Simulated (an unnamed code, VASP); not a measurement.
## Two plane-wave programs on B2P

INCAR

```
PREC = Accurate
ENCUT = 600
EDIFF = 1E-6
ISMEAR = 0
SIGMA = 0.2
LREAL = F
LASPH = T
NELM = 100
ALGO = Normal
ISIF = 3
LWAVE = F
LCHARG = F
GGA = PE
IBRION = 2
NSW = 80
EDIFFG = -0.025
```

File KPOINTS:

```
regular mesh
0
Gamma
  8 8 4
```

File POSCAR:

```
B2P
1.0
   -1.5024304306     -2.6661663664      0.0612488586
    0.0582162330      1.8354379722     -3.8787084253
    4.5652899411     -2.6996519022     -0.0435695765
B P
4 2
Direct
    0.3221112950      0.7039456743      0.7906752425
    0.8859595221      0.7015744854      0.2919547337
    0.1463537959      0.3067803785      0.7154351708
    0.6239502769      0.2742469191      0.2026256851
    1.0151493562      0.9953270779      0.9964749252
    0.5064757538      0.0181254649      0.5028342426
```

Input for the unnamed code:

```yaml
crystal:
  lattice:
    - [-1.5024304306, -2.6661663664, 0.0612488586]
    - [0.058216233, 1.8354379722, -3.8787084253]
    - [4.5652899411, -2.6996519022, -0.0435695765]
  atoms:
    - { symbol: B, position: [0.322111295, 0.7039456743, 0.7906752425] }
    - { symbol: B, position: [0.8859595221, 0.7015744854, 0.2919547337] }
    - { symbol: B, position: [0.1463537959, 0.3067803785, 0.7154351708] }
    - { symbol: B, position: [0.6239502769, 0.2742469191, 0.2026256851] }
    - { symbol: P, position: [1.0151493562, 0.9953270779, 0.9964749252] }
    - { symbol: P, position: [0.5064757538, 0.0181254649, 0.5028342426] }
basis:
  ecutwfc: 420
kpoints:
  mp_grid: { grid: [8, 8, 4] }
hamiltonian:
  xc: pbe
scf:
  occupations: { method: gaussian, width: 0.2 }
  lower_state_search: "off"
output:
  forces: true
  stress: true
  eigenvalues: true
relax:
  adjacent_minimum: "off"
  f_tol: 0.025
  max_steps: 60
  cell: { stress_tol: 0.25 }
```

Change from the starting cell: cell x2, atoms moved at random (sigma 0.05 Å) and cell strained at random (1.5 %), then relaxed without symmetry.

Alike in both runs: task relaxation of cell and atoms; functional PBE; k mesh 8 × 8 × 4; occupations gaussian, width 0.2 eV; no spin polarisation.

|  | VASP | unnamed code |
| --- | --- | --- |
| version | VASP 6.6.1 | unnamed code |
| potentials or method | VASP PAW PBE potentials, release 64 (B, P) | scalar-relativistic, plane waves, PAW |
| plane-wave cutoff (eV) | 600 | 420 |
| valence electrons in the cell | 22 | 22 |

The unnamed code gave:

* gap on the k mesh at the Fermi level, each at its own relaxed structure (eV): none
* relaxed volume (Å³/atom): 10.37
* relaxed length of the cell vector where the two differ most in proportion (Å): 5.243

Estimate VASP's values.

gap on the k mesh at the Fermi level, each at its own relaxed structure (eV): none; relaxed volume (Å³/atom): 10.36; relaxed length of the cell vector where the two differ most in proportion (Å): 5.238.

A gap of «none» marks a metal or a gap that the smearing closes.

How long it took:

|  | unnamed code | VASP |
| --- | --- | --- |
| wall time | 138 s | not given |
| run on | 1 thread | 1 core |
| processor | AMD EPYC (Zen 3) | Intel Xeon Platinum 8259CL (Skylake/Cascade Lake) |
| launch command | `dft run input.yaml --threads 1 --pin off --max-ram 2560MiB --backend cpu --events-out ev --progress --plain --runs-dir out` | `mpirun -np 1 vasp_std > vasp.out` |

Each run was timed once on a shared host, so it is rough. The unnamed code's time covers its whole relaxation, of 6 steps. The unnamed code was a development build.
